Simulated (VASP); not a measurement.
GeSe2: single point with PBE+D3(BJ)

The system is GeSe2, a slab with vacuum.

```
Ge Se
1.0
     3.49365    0.00000    0.00000
    -1.74683    3.02559    0.00000
     0.00000    0.00000   19.93028
Ge Se
1 2
Direct
  0.00000 0.00000 0.50000
  0.33333 0.66667 0.58434
  0.33333 0.66667 0.41566
```

| Item | Value |
| --- | --- |
| Program | VASP 6.6.1 |
| Task | single point |
| Functional | PBE |
| Dispersion | D3(BJ) |
| Potentials or basis | VASP PAW PBE potentials, release 64 (Ge_d, Se) |
| Cutoff | 410 eV |
| k mesh | 12 × 12 × 1 |
| Occupations | gaussian, width 0.05 eV |
| Spin | no spin polarisation |

```yaml
Largest_force: 0.015 eV/Å
Band_gap_on_the_k_mesh: zero (bands 13 and 14 overlap by 1.16 eV)
Dispersion_energy_per_atom: -0.258 eV
```

Forces in eV/Å, atoms in the order of the input:
```
Ge   0.000  0.000  0.000
Se   0.000  0.000  0.015
Se   0.000  0.000 -0.015
```

Levels at points of the mesh, in eV from the Fermi level:
```csv
k point,band 10,band 11,band 12,band 13,band 14,band 15,band 16,band 17
"(0.00, 0.00, 0.00)",-0.40,-0.40,0.62,0.62,0.75,4.04,4.04,4.22
"(0.50, 0.00, 0.00)",-4.35,-2.25,-0.69,-0.63,-0.54,2.34,3.71,4.82
```

Run time: 100 s on 1 thread of Intel(R) Xeon(R) Processor (Emerald Rapids), on a shared host, peak memory 0.28 GiB.
